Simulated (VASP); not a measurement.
## Ni: single point with PBE

Crystal: Ni.

```
Ni
1.0
    -1.93149    1.93149    1.04602
     1.93149   -1.93149    1.04602
     1.93149    1.93149   -1.04602
Ni
2
Direct
  0.62500 0.87500 0.75000
  0.37500 0.12500 0.25000
```

```yaml
Program: VASP 6.6.1
Task: single point
Functional: PBE
Potentials_or_basis: VASP PAW PBE potentials, release 64 (Ni)
Cutoff: 520 eV
k_mesh: 21 × 21 × 21
Occupations: fermi-dirac, width 0.08 eV
Spin: collinear spin, ferromagnetic start
Starting_moments: "[1.0, 1.0] μB"
```

- Pressure: 187.0 GPa
- Band gap on the k mesh: zero (filled and empty bands overlap)
- Net moment: 0.00 μB per cell

Stress tensor (GPa, compression positive):
```
186.43   0.00   0.00
  0.00 186.43   0.00
  0.00   0.00 188.15
```

Levels at points of the mesh, in eV from the Fermi level:
Spin up:
| k point | band 6 | band 7 | band 8 | band 9 | band 10 | band 11 | band 12 | band 13 | band 14 | band 15 |
| --- | --- | --- | --- | --- | --- | --- | --- | --- | --- | --- |
| (0.00, 0.00, 0.00) | -1.35 | -1.35 | -1.30 | -1.30 | 0.20 | 1.08 | 7.94 | 7.94 | 15.78 | 19.96 |
Spin down:
```csv
k point,band 6,band 7,band 8,band 9,band 10,band 11,band 12,band 13,band 14,band 15
"(0.00, 0.00, 0.00)",-1.35,-1.35,-1.30,-1.30,0.20,1.08,7.94,7.94,15.78,19.96
```

Run time: 6 min on 1 thread of Intel(R) Xeon(R) Platinum 8259CL CPU @ 2.50GHz (Skylake/Cascade Lake) (shared host), peak memory 0.43 GiB.

Caveat: the cell stands under pressure; the moments typed at the start vanished in this run.
